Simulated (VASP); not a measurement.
Set up this calculation in VASP 6.6.1, as the native input.

* Task: relaxation of shape and atoms at fixed volume
* Functional: PBE
* Potentials or basis: VASP PAW PBE potentials, release 64 (Ba_sv, Ti_sv, O)
* Cutoff: 600 eV
* k mesh: 6 × 6 × 6
* Occupations: gaussian, width 0.02 eV
* Spin: no spin polarisation
* Hubbard terms: Ti d U = 4.0 eV
* Dipole correction: no
* Further INCAR settings: ALGO = Normal; EDIFF = 1e-06; IBRION = 2; EDIFFG = -0.01; NSW = 50; ISIF = 4

The structure of BaTiO3 lies in POSCAR:

```
BaTiO3
1.0
    2.7760051955      1.6027273469      2.2666466984
   -2.7760051955      1.6027273469      2.2666466984
    0.0000000000     -3.2054546938      2.2666466984
Ba Ti O
1 1 3
Direct
   -0.0042192847     -0.0042192847     -0.0042192847
    0.4958508896      0.4958508896      0.4958508896
    0.4956998825      0.4956998825      0.9956686301
    0.4956998825      0.9956686301      0.4956998825
    0.9956686301      0.4956998825      0.4956998825
```

These files were run (other wordings do the same):

INCAR

```
PREC = Accurate
ENCUT = 600
EDIFF = 1E-6
ISMEAR = 0
SIGMA = 0.02
LREAL = False
LASPH = True
NELM = 150
ALGO = Normal
ISIF = 4
LWAVE = False
LCHARG = False
LMAXMIX = 4
LDAU = True
LDAUTYPE = 2
LDAUL = -1 2 -1
LDAUU = 0 4 0
LDAUJ = 0 0 0
LDAUPRINT = 1
GGA = PE
IBRION = 2
NSW = 50
EDIFFG = -0.01
```

KPOINTS

```
regular mesh
0
Gamma
  6 6 6
```

Potentials or basis: VASP PAW PBE potentials, release 64 (Ba_sv, Ti_sv, O).

Launch:

```console
$ cat potpaw_PBE.64/Ba_sv/POTCAR potpaw_PBE.64/Ti_sv/POTCAR potpaw_PBE.64/O/POTCAR > POTCAR
$ mpirun -np 1 vasp_std > vasp.out
```

Results of the run:

```json
{
  "Pressure after relaxing": "19.3 GPa",
  "Largest force after relaxing": "0.007 eV/Å",
  "Band gap on the k mesh": "2.35 eV (least direct gap 2.48 eV)"
}
```

Caveat: the relaxation stopped at its first step, so nothing moved; spin-orbit coupling is left out, which moves the levels of the heavy elements.

Run time: 24 s on 1 thread of Intel(R) Xeon(R) 6975P-C (Granite Rapids), on a shared host, peak memory 0.21 GiB.
